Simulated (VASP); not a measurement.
Crystal: YP.

```
Y P
1.0
     3.47339    0.00000    0.00000
     0.00000    3.47339    0.00000
     0.00000    0.00000    3.47339
Y P
1 1
Direct
  0.00000 0.00000 0.00000
  0.50000 0.50000 0.50000
```

| Item | Value |
| --- | --- |
| Program | VASP 6.6.1 |
| Task | relaxation of cell and atoms |
| Functional | PBEsol |
| Potentials or basis | VASP PAW PBE potentials, release 64 (Y_sv, P) |
| Cutoff | 500 eV |
| k mesh | 6 × 6 × 6 |
| Occupations | fermi-dirac, width 0.02 eV |
| Spin | no spin polarisation |

At the start: pressure -3.2 GPa; volume 20.95 Å³/atom.

Where does the relaxation end?

Over 3 steps the energy falls by 7.8 meV/atom and the volume is 20.21 Å³/atom (-3.6 %); space group Pm-3m (No. 221, to 0.1 Å) before and after.

Step by step:
```
step  energy change (eV)  largest force (eV/Å)  pressure (GPa)  volume (Å³)
   1              0.0000                0.0000           -3.22        41.90
   2             -0.0077                0.0000            2.55        39.40
   3             -0.0155                0.0000            0.00        40.41
```

Final structure:
```yaml
crystal:
  lattice:
    - [3.43160, 0.00000, 0.00000]
    - [0.00000, 3.43160, 0.00000]
    - [0.00000, 0.00000, 3.43160]
  atoms:
    - { symbol: Y, position: [0.00000, 0.00000, 0.00000] }
    - { symbol: P, position: [0.50000, 0.50000, 0.50000] }
```

Caveat: the structure was generated, so it needn't be the stable form of YP; the PAW data sets were made with another functional, which shifts forces and pressure a little.

Cost: the PBEsol cell relaxation behind this (2 atoms in its input) needed 47 s of wall time on one MPI rank of Intel Xeon 8481C. Launch command: `mpirun -np 1 vasp_std > vasp.out`. The host was shared, so the time is rough.
